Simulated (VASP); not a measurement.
Input of a VASP 6.6.1 run:

The input INCAR:

```
PREC = Accurate
ENCUT = 520
EDIFF = 1E-6
ISMEAR = -1
SIGMA = 0.05
LREAL = Auto
LASPH = True
NELM = 80
ALGO = Normal
ISIF = 2
LWAVE = False
LCHARG = False
GGA = PS
NBANDS = 262
LUSENCCL = False
```

The input KPOINTS:

```
Automatic mesh
0
Gamma
  1 1 1
  0.5 0.5 0.5
```

POSCAR

```
Ca3MgS4
1.0
   11.0480537529      0.0000000000      0.0000000000
    0.0000000000     11.0480537529      0.0000000000
    0.0000000000      0.0000000000     11.0480537529
S Ca Mg
32 24 8
Direct
    0.2591330000      0.9925740000      0.0005210000
    0.2602750000      0.0064760000      0.4992320000
    0.2514250000      0.5064880000      0.0075680000
    0.2599030000      0.4923440000      0.4917390000
    0.7403950000      0.9989810000      0.9997230000
    0.7398120000      0.0000790000      0.4996240000
    0.7484980000      0.5000800000      0.0000770000
    0.7406900000      0.4989410000      0.4988960000
    0.0009650000      0.2488810000      0.0069160000
    0.0081670000      0.2492760000      0.4922650000
    0.0075510000      0.7502630000      0.9995160000
    0.0012530000      0.7494370000      0.4994840000
    0.4985390000      0.2415600000      0.9997550000
    0.4915380000      0.2474580000      0.4998580000
    0.4917200000      0.7580700000      0.9913900000
    0.4986410000      0.7517020000      0.5079220000
    0.0007860000      0.0067520000      0.2497130000
    0.0000090000      0.9995300000      0.7494850000
    0.0076620000      0.4918990000      0.2502730000
    0.0005380000      0.4994610000      0.7488380000
    0.4994680000      0.9992370000      0.2513370000
    0.4998340000      0.9915050000      0.7480150000
    0.4926230000      0.4993890000      0.2578350000
    0.4993080000      0.5073010000      0.7411500000
    0.2417060000      0.2575750000      0.2567030000
    0.2496290000      0.2500910000      0.7433740000
    0.2500090000      0.7414030000      0.2428180000
    0.2569160000      0.7487090000      0.7568440000
    0.7578100000      0.2501590000      0.2503040000
    0.7496970000      0.2495620000      0.7491490000
    0.7499780000      0.7488470000      0.2491340000
    0.7429760000      0.7493480000      0.7503180000
    0.0014970000      0.9995240000      0.0006970000
    0.0018820000      0.0015240000      0.4984800000
    0.0023120000      0.4995310000      0.0017700000
    0.0034050000      0.4971990000      0.4974230000
    0.4978010000      0.5023600000      0.9995510000
    0.2499810000      0.2495740000      0.0023310000
    0.2533150000      0.7483560000      0.4998090000
    0.7495300000      0.2484340000      0.0008110000
    0.7477140000      0.2494620000      0.4986500000
    0.7468290000      0.7505890000      0.9986580000
    0.7461970000      0.7495870000      0.5008230000
    0.2517660000      0.0005620000      0.2500070000
    0.2534620000      0.9983020000      0.7498230000
    0.2521230000      0.5003260000      0.7482960000
    0.7483870000      0.0005350000      0.2498040000
    0.7463960000      0.9983480000      0.7495330000
    0.7496840000      0.4984780000      0.2506090000
    0.7475610000      0.5005560000      0.7482920000
    0.0009770000      0.2495240000      0.7482160000
    0.0022390000      0.7480920000      0.2485050000
    0.0014030000      0.7495460000      0.7505130000
    0.4969430000      0.2490290000      0.2521980000
    0.4983510000      0.2477910000      0.7475160000
    0.4978200000      0.7497090000      0.2502780000
    0.4980510000      0.9964850000      0.9974620000
    0.4983390000      0.9992320000      0.5015280000
    0.4972370000      0.4994780000      0.4997230000
    0.2526510000      0.2509080000      0.4964780000
    0.2531590000      0.7495340000      0.9998630000
    0.2505530000      0.4980290000      0.2512410000
    0.0031600000      0.2510980000      0.2515070000
    0.4979350000      0.7518600000      0.7487200000
```

Potentials or basis: VASP PAW PBE potentials, release 64 (S, Ca_sv, Mg).

The run is started by

```bash
$ cat potpaw_PBE.64/S/POTCAR potpaw_PBE.64/Ca_sv/POTCAR potpaw_PBE.64/Mg/POTCAR > POTCAR
$ mpirun -np 1 vasp_std > vasp.out
```

(1) Estimate the pressure.

(2) What does it give for the band gap on the k mesh?

Answers

(1) 0.1 GPa.

(2) 3.83 eV.

Caveat: the k points lie up to 0.57 Å⁻¹ apart; the PAW data sets were made with another functional, which shifts forces and pressure a little; a shifted mesh leaves out Γ, where band edges can lie.

Time and hardware: the PBEsol single point behind this (64 atoms in its input) needed 1.7 min of wall time on one NVIDIA H100 GPU, with one MPI rank of AMD EPYC 7R13 (Zen 3). The host and GPU were shared with other jobs, which can slow a run.
